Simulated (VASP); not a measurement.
# Bi3SbO3 (Pm-3m) in VASP: single point with PBE

Aim: the single point of Bi3SbO3 with PBE.

Everything below comes from runs of VASP 6.6.1. Logs are shortened: lines on timing, memory, paths and dates and some standing lists are left out, and cuts for length are marked.

## (1) The cell of the first run

Symmetry: Pm-3m, No. 221, cubic system. Conventional cell: a = 5.541 Å, b = 5.541 Å, c = 5.541 Å, α = 90.00°, β = 90.00°, γ = 90.00°. Sb (site symmetry m-3m) has 6 Bi at 2.77 Å within 3.7 Å. Bi (site symmetry 4/mmm) has 2 Sb at 2.77 Å and 4 O at 2.77 Å within 3.7 Å. Within 3.7 Å of O (site symmetry 4/mmm) lie 4 Bi at 2.77 Å.

The cell was generated, and may not be a known phase.

## (2) Single point, PBE

File INCAR:

```
PREC     = Accurate       # precision mode
ENCUT    = 600            # plane-wave cutoff, eV
EDIFF    = 1E-6           # SCF threshold, eV
ISMEAR   = 0              # smearing method
SIGMA    = 0.15           # smearing width, eV
LREAL    = False          # projectors in reciprocal space
LASPH    = True           # aspherical terms in the spheres
NELM     = 120            # most SCF steps
ALGO     = Normal         # electronic algorithm
ISIF     = 2              # what is computed and relaxed
LWAVE    = False          # write WAVECAR
LCHARG   = False          # write CHGCAR
GGA      = PE             # functional
NBANDS   = 43             # bands
GGA_COMPAT= False
```

File KPOINTS:

```
Automatic mesh
0
Gamma
  2 2 2
```

File POSCAR:

```
Bi3SbO3
1.0
    5.5408844480      0.0000000000      0.0000000000
    0.0000000000      5.5408844480      0.0000000000
    0.0000000000      0.0000000000      5.5408844480
Sb Bi O
1 3 3
Direct
    0.0000000000      0.0000000000      0.0000000000
    0.5000000000      0.0000000000      0.0000000000
    0.0000000000      0.5000000000      0.0000000000
    0.0000000000      0.0000000000      0.5000000000
    0.5000000000      0.0000000000      0.5000000000
    0.5000000000      0.5000000000      0.0000000000
    0.0000000000      0.5000000000      0.5000000000
```

Potentials or basis: VASP PAW PBE potentials, release 64 (Sb, Bi_d, O).

Launch:

```sh
$ cat potpaw_PBE.64/Sb/POTCAR potpaw_PBE.64/Bi_d/POTCAR potpaw_PBE.64/O/POTCAR > POTCAR
$ mpirun -np 1 vasp_std > vasp.out
```

OUTCAR:

```text
PREC = Accurate
   ENCUT = 600
   EDIFF = 1E-6
   ISMEAR = 0
   LREAL = False
   LASPH = True
   NELM = 120
   ISIF = 2
   GGA = PE

 ion  position               nearest neighbor table
   1  0.000  0.000  0.000-   2 2.77   3 2.77   4 2.77   4 2.77   3 2.77   2 2.77
   2  0.500  0.000  0.000-   1 2.77   5 2.77   6 2.77   5 2.77   6 2.77   1 2.77   3 3.92   3 3.92
                             4 3.92   4 3.92   3 3.92   4 3.92   4 3.92   3 3.92
   3  0.000  0.500  0.000-   1 2.77   6 2.77   7 2.77   7 2.77   1 2.77   6 2.77   2 3.92   4 3.92
                             2 3.92   4 3.92   4 3.92   2 3.92   4 3.92   2 3.92
   4  0.000  0.000  0.500-   1 2.77   5 2.77   7 2.77   1 2.77   7 2.77   5 2.77   2 3.92   3 3.92
                             3 3.92   3 3.92   3 3.92   2 3.92   2 3.92   2 3.92
   5  0.500  0.000  0.500-   2 2.77   4 2.77   2 2.77   4 2.77
   6  0.500  0.500  0.000-   2 2.77   3 2.77   2 2.77   3 2.77
   7  0.000  0.500  0.500-   3 2.77   4 2.77   3 2.77   4 2.77

  LATTYP: Found a simple cubic cell.
 ALAT       =     5.5408844480

  Lattice vectors:

 A1 = (   5.5408844480,   0.0000000000,   0.0000000000)
 A2 = (   0.0000000000,   5.5408844480,   0.0000000000)
 A3 = (   0.0000000000,   0.0000000000,   5.5408844480)

Analysis of symmetry for initial positions (statically):
=====================================================================
 Subroutine PRICEL returns:
 Original cell was already a primitive cell.

 Routine SETGRP: Setting up the symmetry group for a
 simple cubic supercell.

 Subroutine GETGRP returns: Found 48 space group operations
 (whereof 48 operations were pure point group operations)
 out of a pool of 48 trial point group operations.

The static configuration has the point symmetry O_h .

Analysis of symmetry for dynamics (positions and initial velocities):
=====================================================================
 Subroutine PRICEL returns:
 Original cell was already a primitive cell.

 Routine SETGRP: Setting up the symmetry group for a
 simple cubic supercell.

 Subroutine GETGRP returns: Found 48 space group operations
 (whereof 48 operations were pure point group operations)
 out of a pool of 48 trial point group operations.

The dynamic configuration has the point symmetry O_h .

 Subroutine INISYM returns: Found 48 space group operations
 (whereof 48 operations are pure point group operations),
 and found     1 'primitive' translations

----------------------------------------------------------------------------------------

                                     Primitive cell

  volume of cell :     170.1129

  direct lattice vectors                    reciprocal lattice vectors
     5.540884448  0.000000000  0.000000000     0.180476602  0.000000000  0.000000000
     0.000000000  5.540884448  0.000000000     0.000000000  0.180476602  0.000000000
     0.000000000  0.000000000  5.540884448     0.000000000  0.000000000  0.180476602

  length of vectors
     5.540884448  5.540884448  5.540884448     0.180476602  0.180476602  0.180476602

  position of ions in fractional coordinates (direct lattice)
     0.000000000  0.000000000  0.000000000
     0.500000000  0.000000000  0.000000000
     0.000000000  0.500000000  0.000000000
     0.000000000  0.000000000  0.500000000
     0.500000000  0.000000000  0.500000000
     0.500000000  0.500000000  0.000000000
     0.000000000  0.500000000  0.500000000

  ion indices of the primitive-cell ions
   primitive index   ion index
                 1           1
                 2           2
                 3           3
                 4           4
                 5           5
                 6           6
                 7           7

----------------------------------------------------------------------------------------

 KPOINTS: Automatic mesh

Automatic generation of k-mesh.
 Grid dimensions read from file:
 generate k-points for:    2    2    2

 Generating k-lattice:

  Cartesian coordinates                     Fractional coordinates (reciprocal lattice)
     0.090238301  0.000000000  0.000000000     0.500000000  0.000000000  0.000000000
     0.000000000  0.090238301  0.000000000     0.000000000  0.500000000  0.000000000
     0.000000000  0.000000000  0.090238301     0.000000000  0.000000000  0.500000000

  Length of vectors
     0.090238301  0.090238301  0.090238301

  Shift w.r.t. Gamma in fractional coordinates (k-lattice)
     0.000000000  0.000000000  0.000000000

 Subroutine IBZKPT returns following result:
 ===========================================

 Found      4 irreducible k-points:

 Following reciprocal coordinates:
            Coordinates               Weight
  0.000000  0.000000  0.000000      1.000000
  0.500000  0.000000  0.000000      3.000000
  0.500000  0.500000  0.000000      3.000000
  0.500000  0.500000  0.500000      1.000000
   k-points           NKPTS =      4   k-points in BZ     NKDIM =      4   number of bands    NBANDS=     43
   number of dos      NEDOS =    301   number of ions     NIONS =      7
   total plane-waves  NPLWV = 110592
   dimension x,y,z NGX =    48 NGY =   48 NGZ =   48
   dimension x,y,z NGXF=    96 NGYF=   96 NGZF=   96
   ions per type =               1   3   3
   NGX,Y,Z   is equivalent  to a cutoff of  14.40, 14.40, 14.40 a.u.
   NGXF,Y,Z  is equivalent  to a cutoff of  28.80, 28.80, 28.80 a.u.
 SYSTEM =  unknown system
   PREC   = accura    normal or accurate (medium, high low for compatibility)
   ISTART =      0    job   : 0-new  1-cont  2-samecut
   ICHARG =      2    charge: 1-file 2-atom 10-const
   ISPIN  =      1    spin polarized calculation?
   LNONCOLLINEAR =      F non collinear calculations
   LSORBIT =      F    spin-orbit coupling
   LASPH  =      T    aspherical Exc in radial PAW
   ENCUT  =  600.0 eV  44.10 Ry    6.64 a.u.  11.07 11.07 11.07*2*pi/ulx,y,z
   NELM   =    120;   NELMIN=  2; NELMDL= -5     # of ELM steps
   EDIFF  = 0.1E-05   stopping-criterion for ELM
   LREAL  =      F    real-space projection
   EDIFFG = 0.1E-04   stopping-criterion for IOM
   NSW    =      0    number of steps for IOM
   IBRION =     -1    ionic relax: 0-MD 1-quasi-New 2-CG
   NFREE  =      0    steps in history (QN), initial steepest desc. (CG)
   ISIF   =      2    stress and relaxation
   ISYM   =      2    0-nonsym 1-usesym 2-fastsym
   POTIM  = 0.5000    time-step for ionic-motion
   TEBEG  =    0.0;   TEEND  =   0.0 temperature during run
   PSTRESS=    0.0 pullay stress
   NELECT =      68.0000    total number of electrons
   NUPDOWN=      -1.0000    fix difference up-down
   EMIN   =  10.00;   EMAX   =-10.00  energy-range for DOS
   EFERMI =   0.00;   METHOD = LEGACY
   ISMEAR =     0;   SIGMA  =   0.15  broadening in eV -4-tet -1-fermi 0-gaus
   EFERMI_NEDOS =   21; number of points for ismear=-14 and -15
   IALGO  =     38    algorithm
   IMIX   =      4    mixing-type and parameters
     AMIX     =   0.40;   BMIX     =  1.00
     AMIX_MAG =   1.60;   BMIX_MAG =  1.00
  volume/ion in A,a.u.               =      24.30       164.00
  Fermi-wavevector in a.u.,A,eV,Ry     =   1.205958  2.278929 19.787412  1.454334
  Thomas-Fermi vector in A             =   2.341639
   LORBIT       =      0    0 simple, 1 ext, 2 COOP (PROOUT), +10 PAW based schemes
   GGA     = PE    functional components
   LHFCALC =     F    Hartree Fock is set to
   AEXX    =    0.0000 exact exchange contribution
   IVDW    =     0    specifies the selected vdW correction
   LEPSILON=     F    determine dielectric tensor
   LRPA    =     F    only Hartree local field effects (RPA)
 non-spin polarized calculation
 Gauss-broadening in eV      SIGMA  =   0.15
  energy-cutoff  :      600.00
  volume of cell :      170.11
 maximum number of plane-waves:      5702
 NGX is ok and might be reduce to    48

 number of electron      67.9999975 magnetization

 Free energy of the ion-electron system (eV)
  ---------------------------------------------------
  ext. energy  EPLUGINS =         0.00000000
  ---------------------------------------------------
  free energy    TOTEN  =       -27.55177647 eV

  energy without entropy =      -27.49859108  energy(sigma->0) =      -27.52518377

 E-fermi :   4.3067     XC(G=0):  -9.2658

 val. band max:        4.2068634040   @ k =   0.5000   0.0000   0.0000
 cond. band min:       4.4002079421   @ k =   0.5000   0.5000   0.0000
 fundamental gap:      0.1933445381
 Fermi energy:         4.3066586797

 k-point     1 :       0.0000    0.0000    0.0000
  band No.  band energies     occupation
      1     -19.1142      2.00000
      2     -18.9773      2.00000
      3     -18.9773      2.00000
      4     -18.9157      2.00000
      5     -18.9157      2.00000
      6     -18.9157      2.00000
[... 35 lines left out ...]
     42       9.0180      0.00000
     43       9.0180      0.00000

 k-point     2 :       0.5000    0.0000    0.0000
  band No.  band energies     occupation
      1     -19.0683      2.00000
      2     -19.0245      2.00000
      3     -18.9763      2.00000
      4     -18.9154      2.00000
      5     -18.8825      2.00000
      6     -18.8825      2.00000
[... 35 lines left out ...]
     42       9.1990      0.00000
     43      12.3319      0.00000

 k-point     3 :       0.5000    0.5000    0.0000
  band No.  band energies     occupation
      1     -19.0261      2.00000
      2     -19.0261      2.00000
      3     -19.0216      2.00000
      4     -18.8912      2.00000
      5     -18.8816      2.00000
      6     -18.8816      2.00000
[... 35 lines left out ...]
     42       7.1060      0.00000
     43      11.8559      0.00000

 k-point     4 :       0.5000    0.5000    0.5000
  band No.  band energies     occupation
      1     -19.0280      2.00000
      2     -19.0280      2.00000
      3     -19.0280      2.00000
      4     -18.8864      2.00000
      5     -18.8864      2.00000
      6     -18.8864      2.00000
[... 35 lines left out ...]
     42       6.8902      0.00000
     43       7.3282      0.00000

------------------------ aborting loop because EDIFF is reached ----------------------------------------

  FORCE on cell =-STRESS in cart. coord.  units (eV):
  Direction    XX          YY          ZZ          XY          YZ          ZX
  --------------------------------------------------------------------------------------
  -------------------------------------------------------------------------------------
  Total       -0.3552683     -0.3552683     -0.3552683     -0.0000000     -0.0000000      0.0000000
  in kB       -3.3460292     -3.3460292     -3.3460292     -0.0000000     -0.0000000      0.0000000
  external PRESSURE =      -3.3460292 kB  Pullay stress =       0.0000000 kB

 VOLUME and BASIS-vectors are now :
 -----------------------------------------------------------------------------
  energy-cutoff  :      600.00
  volume of cell :      170.11
      direct lattice vectors                 reciprocal lattice vectors
     5.540884448  0.000000000  0.000000000     0.180476602  0.000000000  0.000000000
     0.000000000  5.540884448  0.000000000     0.000000000  0.180476602  0.000000000
     0.000000000  0.000000000  5.540884448     0.000000000  0.000000000  0.180476602

 POSITION                                       TOTAL-FORCE (eV/Angst)
 -----------------------------------------------------------------------------------
      0.00000      0.00000      0.00000         0.000000      0.000000      0.000000
      2.77044      0.00000      0.00000         0.000000      0.000000      0.000000
      0.00000      2.77044      0.00000         0.000000      0.000000      0.000000
      0.00000      0.00000      2.77044         0.000000      0.000000      0.000000
      2.77044      0.00000      2.77044         0.000000      0.000000      0.000000
      2.77044      2.77044      0.00000         0.000000      0.000000      0.000000
      0.00000      2.77044      2.77044         0.000000      0.000000      0.000000
 -----------------------------------------------------------------------------------
    total drift:                                0.000000      0.000000      0.000000

  FREE ENERGIE OF THE ION-ELECTRON SYSTEM (eV)
  ---------------------------------------------------
  free  energy   TOTEN  =       -27.5517764657 eV

  energy  without entropy=      -27.4985910809  energy(sigma->0) =      -27.52518377
```

It took 78 s on 1 thread of Intel Xeon 8481C, shared host; peak memory 0.33 GiB.

Results:

```
Free energy            : -27.5518 eV
Pressure               : -0.3 GPa
Band gap on the k mesh : 0.19 eV (least direct gap 0.36 eV)
```

Levels at points of the mesh, in eV from the valence-band top:
| k point | band 30 | band 31 | band 32 | band 33 | band 34 | band 35 | band 36 | band 37 | band 38 | band 39 |
| --- | --- | --- | --- | --- | --- | --- | --- | --- | --- | --- |
| (0.00, 0.00, 0.00) | -2.00 | -2.00 | -0.28 | -0.28 | -0.28 | 3.64 | 3.64 | 3.64 | 3.83 | 3.83 |
| (0.50, 0.00, 0.00) | -1.14 | -0.64 | -0.33 | -0.33 | 0.00 | 1.47 | 2.16 | 2.98 | 2.98 | 3.06 |
| (0.50, 0.50, 0.00) | -0.61 | -0.41 | -0.23 | -0.23 | -0.18 | 0.19 | 0.68 | 2.41 | 2.41 | 2.76 |
| (0.50, 0.50, 0.50) | -0.75 | -0.75 | -0.75 | -0.07 | -0.07 | 0.29 | 0.29 | 0.80 | 0.80 | 0.80 |

Caveat: the k points lie up to 0.57 Å⁻¹ apart; spin-orbit coupling is left out, which moves the levels of the heavy elements. A k mesh can miss the band edges.
